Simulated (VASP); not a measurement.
# SiGe4 in VASP: a series of runs

SiGe4 is run at these levels: PBE; tasks: single point.

Everything below comes from runs of VASP 6.6.1. Logs are shortened: lines on timing, memory, paths and dates and some standing lists are left out, and cuts for length are marked.

## 1. The cell of the first run

The cell holds a slab with vacuum, 5 atoms: a = 4.074 Å, b = 4.074 Å, c = 19.856 Å, α = 90.00°, β = 90.00°, γ = 90.00°.

## 2. Single point, PBE

INCAR

```
PREC = Accurate
ENCUT = 520
EDIFF = 1E-7
ISMEAR = 0
SIGMA = 0.1
LREAL = False
LASPH = True
NELM = 60
ALGO = Normal
ISIF = 2
LWAVE = False
LCHARG = False
LDIPOL = True
IDIPOL = 3
DIPOL = 0.5 0.5 0.347
GGA = PE
NBANDS = 38
```

KPOINTS

```
regular mesh
0
Gamma
  7 7 1
```

POSCAR

```
SiGe4
1.0
    4.0740542171      0.0000000000      0.0000000000
    0.0000000000      4.0740542171      0.0000000000
    0.0000000000      0.0000000000     19.8557569412
Ge Si
4 1
Direct
    0.0000000000      0.5000000000      0.2014529092
    0.0000000000      0.0000000000      0.2739958843
    0.5000000000      0.0000000000      0.3493666172
    0.5000000000      0.5000000000      0.4208228861
    0.6250000000      1.0000000000      0.4899513943
```

Potentials or basis: VASP PAW PBE potentials, release 64 (Ge_d, Si).

On the command line:

```console
cat potpaw_PBE.64/Ge_d/POTCAR potpaw_PBE.64/Si/POTCAR > POTCAR
mpirun -np 1 vasp_std > vasp.out
```

OUTCAR:

```text
PREC = Accurate
   ENCUT = 520
   EDIFF = 1E-7
   ISMEAR = 0
   LREAL = False
   LASPH = True
   NELM = 60
   ISIF = 2
   GGA = PE

 ion  position               nearest neighbor table
   1  0.000  0.500  0.201-   2 2.49   2 2.49
   2  0.000  0.000  0.274-   1 2.49   1 2.49   3 2.53   3 2.53
   3  0.500  0.000  0.349-   4 2.48   4 2.48   2 2.53   2 2.53   5 2.84
   4  0.500  0.500  0.421-   3 2.48   3 2.48   5 2.51   5 2.51
   5  0.625  0.000  0.490-   4 2.51   4 2.51   3 2.84

  LATTYP: Found a simple tetragonal cell.
 ALAT       =     4.0740542171
 C/A-ratio  =     4.8737095490

  Lattice vectors:

 A1 = (   4.0740542171,   0.0000000000,   0.0000000000)
 A2 = (   0.0000000000,   4.0740542171,   0.0000000000)
 A3 = (   0.0000000000,   0.0000000000,  19.8557569412)

Analysis of symmetry for initial positions (statically):
=====================================================================
 Subroutine PRICEL returns:
 Original cell was already a primitive cell.

 Routine SETGRP: Setting up the symmetry group for a
 simple tetragonal supercell.

 Subroutine GETGRP returns: Found  2 space group operations
 (whereof  2 operations were pure point group operations)
 out of a pool of 16 trial point group operations.

The static configuration has the point symmetry C_1h.

Analysis of symmetry for dynamics (positions and initial velocities):
=====================================================================
 Subroutine PRICEL returns:
 Original cell was already a primitive cell.

 Routine SETGRP: Setting up the symmetry group for a
 simple tetragonal supercell.

 Subroutine GETGRP returns: Found  2 space group operations
 (whereof  2 operations were pure point group operations)
 out of a pool of 16 trial point group operations.

The dynamic configuration has the point symmetry C_1h.

 Subroutine INISYM returns: Found  2 space group operations
 (whereof  2 operations are pure point group operations),
 and found     1 'primitive' translations

----------------------------------------------------------------------------------------

                                     Primitive cell

  volume of cell :     329.5642

  direct lattice vectors                    reciprocal lattice vectors
     4.074054217  0.000000000  0.000000000     0.245455742  0.000000000  0.000000000
     0.000000000  4.074054217  0.000000000     0.000000000  0.245455742  0.000000000
     0.000000000  0.000000000 19.855756941     0.000000000  0.000000000  0.050363227

  length of vectors
     4.074054217  4.074054217 19.855756941     0.245455742  0.245455742  0.050363227

  position of ions in fractional coordinates (direct lattice)
     0.000000000  0.500000000  0.201452909
     0.000000000  0.000000000  0.273995884
     0.500000000  0.000000000  0.349366617
     0.500000000  0.500000000  0.420822886
     0.625000000  0.000000000  0.489951394

  ion indices of the primitive-cell ions
   primitive index   ion index
                 1           1
                 2           2
                 3           3
                 4           4
                 5           5

----------------------------------------------------------------------------------------

 KPOINTS: regular mesh

Automatic generation of k-mesh.
 Grid dimensions read from file:
 generate k-points for:    7    7    1

 Generating k-lattice:

  Cartesian coordinates                     Fractional coordinates (reciprocal lattice)
     0.035065106  0.000000000  0.000000000     0.142857143  0.000000000  0.000000000
     0.000000000  0.035065106  0.000000000     0.000000000  0.142857143  0.000000000
     0.000000000  0.000000000  0.050363227     0.000000000  0.000000000  1.000000000

  Length of vectors
     0.035065106  0.035065106  0.050363227

  Shift w.r.t. Gamma in fractional coordinates (k-lattice)
     0.000000000  0.000000000  0.000000000

 Subroutine IBZKPT returns following result:
 ===========================================

 Found     16 irreducible k-points:

 Following reciprocal coordinates:
            Coordinates               Weight
  0.000000  0.000000  0.000000      1.000000
  0.142857  0.000000  0.000000      2.000000
  0.000000  0.142857  0.000000      2.000000
  0.285714  0.000000  0.000000      2.000000
  0.000000  0.285714  0.000000      2.000000
  0.428571  0.000000  0.000000      2.000000
[... 8 lines left out ...]
 -0.285714  0.428571  0.000000      4.000000
  0.428571  0.428571  0.000000      4.000000
   k-points           NKPTS =     16   k-points in BZ     NKDIM =     16   number of bands    NBANDS=     38
   number of dos      NEDOS =    301   number of ions     NIONS =      5
   total plane-waves  NPLWV = 135000
   dimension x,y,z NGX =    30 NGY =   30 NGZ =  150
   dimension x,y,z NGXF=    60 NGYF=   60 NGZF=  300
   ions per type =               4   1
   NGX,Y,Z   is equivalent  to a cutoff of  12.24, 12.24, 12.56 a.u.
   NGXF,Y,Z  is equivalent  to a cutoff of  24.48, 24.48, 25.12 a.u.
 SYSTEM =  unknown system
   PREC   = accura    normal or accurate (medium, high low for compatibility)
   ISTART =      0    job   : 0-new  1-cont  2-samecut
   ICHARG =      2    charge: 1-file 2-atom 10-const
   ISPIN  =      1    spin polarized calculation?
   LNONCOLLINEAR =      F non collinear calculations
   LSORBIT =      F    spin-orbit coupling
   LASPH  =      T    aspherical Exc in radial PAW
   ENCUT  =  520.0 eV  38.22 Ry    6.18 a.u.   7.58  7.58 36.92*2*pi/ulx,y,z
   NELM   =     60;   NELMIN=  2; NELMDL= -5     # of ELM steps
   EDIFF  = 0.1E-06   stopping-criterion for ELM
   LREAL  =      F    real-space projection
   EDIFFG = 0.1E-05   stopping-criterion for IOM
   NSW    =      0    number of steps for IOM
   IBRION =     -1    ionic relax: 0-MD 1-quasi-New 2-CG
   NFREE  =      0    steps in history (QN), initial steepest desc. (CG)
   ISIF   =      2    stress and relaxation
   ISYM   =      2    0-nonsym 1-usesym 2-fastsym
   POTIM  = 0.5000    time-step for ionic-motion
   TEBEG  =    0.0;   TEEND  =   0.0 temperature during run
   PSTRESS=    0.0 pullay stress
   NELECT =      60.0000    total number of electrons
   NUPDOWN=      -1.0000    fix difference up-down
   EMIN   =  10.00;   EMAX   =-10.00  energy-range for DOS
   EFERMI =   0.00;   METHOD = LEGACY
   ISMEAR =     0;   SIGMA  =   0.10  broadening in eV -4-tet -1-fermi 0-gaus
   EFERMI_NEDOS =   21; number of points for ismear=-14 and -15
   IALGO  =     38    algorithm
   IMIX   =      4    mixing-type and parameters
     AMIX     =   0.40;   BMIX     =  1.00
     AMIX_MAG =   1.60;   BMIX_MAG =  1.00
  volume/ion in A,a.u.               =      65.91       444.80
  Fermi-wavevector in a.u.,A,eV,Ry     =   0.927852  1.753385 11.713375  0.860909
  Thomas-Fermi vector in A             =   2.053966
   LORBIT       =      0    0 simple, 1 ext, 2 COOP (PROOUT), +10 PAW based schemes
   GGA     = PE    functional components
   LHFCALC =     F    Hartree Fock is set to
   AEXX    =    0.0000 exact exchange contribution
   IVDW    =     0    specifies the selected vdW correction
   LEPSILON=     F    determine dielectric tensor
   LRPA    =     F    only Hartree local field effects (RPA)
 non-spin polarized calculation
 Gauss-broadening in eV      SIGMA  =   0.10
  energy-cutoff  :      520.00
  volume of cell :      329.56
 maximum number of plane-waves:      8917
   NGX = 15   NGY = 15   NGZ = 73

 dipolmoment           0.000000      0.000000      0.087901 electrons x Angstroem

 number of electron      59.9999944 magnetization

 dipolmoment           0.000000      0.000000     -0.036610 electrons x Angstroem

 Free energy of the ion-electron system (eV)
  ---------------------------------------------------
  ext. energy  EPLUGINS =         0.00000000
  ---------------------------------------------------
  free energy    TOTEN  =       -19.55850095 eV

  energy without entropy =      -19.54135463  energy(sigma->0) =      -19.54992779

 E-fermi :  -1.4399     XC(G=0):  -4.3093

 val. band max:       -1.4496418791   @ k =   0.4286   0.4286   0.0000
 cond. band min:      -1.4097699015   @ k =   0.1429   0.0000   0.0000
 fundamental gap:      0.0398719777
 Fermi energy:        -1.4399275351

 k-point     1 :       0.0000    0.0000    0.0000
  band No.  band energies     occupation
      1     -26.1876      2.00000
      2     -26.1280      2.00000
      3     -26.1193      2.00000
      4     -26.0918      2.00000
      5     -26.0820      2.00000
      6     -26.0111      2.00000
[... 30 lines left out ...]
     37       2.3401      0.00000
     38       2.9247      0.00000

 k-point     2 :       0.1429    0.0000    0.0000
  band No.  band energies     occupation
      1     -26.1878      2.00000
      2     -26.1285      2.00000
      3     -26.1184      2.00000
      4     -26.0898      2.00000
      5     -26.0822      2.00000
      6     -26.0111      2.00000
[... 30 lines left out ...]
     37       2.5163      0.00000
     38       3.1534      0.00000

 k-point     3 :       0.0000    0.1429    0.0000
  band No.  band energies     occupation
      1     -26.1935      2.00000
      2     -26.1290      2.00000
      3     -26.1071      2.00000
      4     -26.0987      2.00000
      5     -26.0741      2.00000
      6     -26.0124      2.00000
[... 30 lines left out ...]
     37       2.6328      0.00000
     38       3.1077      0.00000

 k-point     4 :       0.2857    0.0000    0.0000
  band No.  band energies     occupation
      1     -26.1881      2.00000
      2     -26.1289      2.00000
      3     -26.1163      2.00000
      4     -26.0855      2.00000
      5     -26.0827      2.00000
      6     -26.0112      2.00000
[... 30 lines left out ...]
     37       3.4611      0.00000
     38       3.6327      0.00000
[... 375 lines left out ...]
      4     -26.0787      2.00000
      5     -26.0641      2.00000
      6     -26.0135      2.00000
[... 30 lines left out ...]
     37       3.3443      0.00000
     38       3.4761      0.00000

 k-point    15 :      -0.2857    0.4286    0.0000
  band No.  band energies     occupation
      1     -26.1947      2.00000
      2     -26.1489      2.00000
      3     -26.1079      2.00000
      4     -26.0662      2.00000
      5     -26.0604      2.00000
      6     -26.0154      2.00000
[... 30 lines left out ...]
     37       3.4698      0.00000
     38       4.4126      0.00000

 k-point    16 :       0.4286    0.4286    0.0000
  band No.  band energies     occupation
      1     -26.1947      2.00000
      2     -26.1493      2.00000
      3     -26.1052      2.00000
      4     -26.0650      2.00000
      5     -26.0609      2.00000
      6     -26.0143      2.00000
[... 30 lines left out ...]
     37       3.1556      0.00000
     38       4.3714      0.00000

------------------------ aborting loop because EDIFF is reached ----------------------------------------

 vacuum level on the upper side and lower side of the slab       (xc-potential included)        -0.206         0.136

  FORCE on cell =-STRESS in cart. coord.  units (eV):
  Direction    XX          YY          ZZ          XY          YZ          ZX
  --------------------------------------------------------------------------------------
  -------------------------------------------------------------------------------------
  Total       -2.8183280     -0.4772814      1.6762209      0.0000000      0.0000000      0.1347565
  in kB      -13.7013089     -2.3203046      8.1489522      0.0000000      0.0000000      0.6551189
  external PRESSURE =      -2.6242205 kB  Pullay stress =       0.0000000 kB

 VOLUME and BASIS-vectors are now :
 -----------------------------------------------------------------------------
  energy-cutoff  :      520.00
  volume of cell :      329.56
      direct lattice vectors                 reciprocal lattice vectors
     4.074054217  0.000000000  0.000000000     0.245455742  0.000000000  0.000000000
     0.000000000  4.074054217  0.000000000     0.000000000  0.245455742  0.000000000
     0.000000000  0.000000000 19.855756941     0.000000000  0.000000000  0.050363227

 POSITION                                       TOTAL-FORCE (eV/Angst)
 -----------------------------------------------------------------------------------
      0.00000      2.03703      4.00000        -0.038647      0.000000     -0.171503
      0.00000      0.00000      5.44040        -0.024716      0.000000      0.102275
      2.03703      0.00000      6.93694         0.142957      0.000000     -0.892004
      2.03703      2.03703      8.35576        -0.150312      0.000000      0.968073
      2.54628      0.00000      9.72836         0.070719      0.000000     -0.006841
 -----------------------------------------------------------------------------------
    total drift:                               -0.000041     -0.000000      0.002873

  FREE ENERGIE OF THE ION-ELECTRON SYSTEM (eV)
  ---------------------------------------------------
  free  energy   TOTEN  =       -19.5585009529 eV

  energy  without entropy=      -19.5413546271  energy(sigma->0) =      -19.54992779

 vacuum level on the upper side and lower side of the slab         3.003         3.390
```

It took 4 min on 1 thread of Intel Xeon Platinum 8488C (Sapphire Rapids), shared host; peak memory 0.45 GiB.

What came out:

```
Free energy            : -19.5585 eV
Largest force          : 0.980 eV/Å
Band gap on the k mesh : zero (bands 30 and 31 overlap by 1.14 eV)
```

Forces in eV/Å, atoms in the order of the input:
```
Ge  -0.039  0.000 -0.172
Ge  -0.025  0.000  0.102
Ge   0.143  0.000 -0.892
Ge  -0.150  0.000  0.968
Si   0.071  0.000 -0.007
```

Levels at points of the mesh, in eV from the Fermi level:
| k point | band 28 | band 29 | band 30 | band 31 | band 32 | band 33 |
| --- | --- | --- | --- | --- | --- | --- |
| (0.00, 0.00, 0.00) | -1.10 | -0.36 | 0.19 | 0.65 | 1.47 | 1.62 |

## 3. Single point, PBE

INCAR

```
SYSTEM = SiGe4
  PREC = Accurate
  ENCUT = 520
  EDIFF = 1E-7
  ISMEAR = 0
  SIGMA = 0.1
  LREAL = .False.
  LASPH = .True.
  NELM = 60
  ALGO = Normal
  ISIF = 2
  LWAVE = .False.
  LCHARG = .False.
  LDIPOL = .True.
  IDIPOL = 3
  DIPOL = 0.5 0.5 0.346
  GGA = PE
  NBANDS = 38
```

KPOINTS

```
regular mesh
0
Gamma
  7 7 1
  0 0 0
```

POSCAR: that of step 2 with these lines changed.

```diff
@@ -12,2 +12,2 @@
     0.5000000000      0.5000000000      0.4208228861
-    0.6250000000      1.0000000000      0.4899513943
+    1.0000000000      0.6250000000      0.4833404872
```

Potentials or basis: VASP PAW PBE potentials, release 64 (Ge_d, Si).

On the command line:

```console
cat potpaw_PBE.64/Ge_d/POTCAR potpaw_PBE.64/Si/POTCAR > POTCAR
mpirun -np 1 vasp_std > vasp.out
```

It took 3.4 min on 1 thread of Intel Xeon Platinum 8488C (Sapphire Rapids), shared host; peak memory 0.45 GiB.

Results (log left out):

```
Free energy            : -20.1060 eV
Largest force          : 0.485 eV/Å
Band gap on the k mesh : zero (bands 30 and 31 overlap by 0.85 eV)
```

Forces on the atoms (eV/Å):
```
Ge   0.000 -0.009  0.004
Ge   0.000 -0.023  0.138
Ge   0.000  0.167 -0.455
Ge   0.000 -0.290  0.317
Si   0.000  0.154 -0.004
```

Levels at points of the mesh, in eV from the Fermi level:
```csv
k point,band 26,band 27,band 28,band 29,band 30,band 31,band 32,band 33,band 34,band 35
"(0.00, 0.00, 0.00)",-2.16,-1.95,-0.76,-0.67,0.63,0.93,1.38,2.12,2.31,2.35
```

The gap in the log of VASP goes by the Fermi energy; the results here count the filled bands.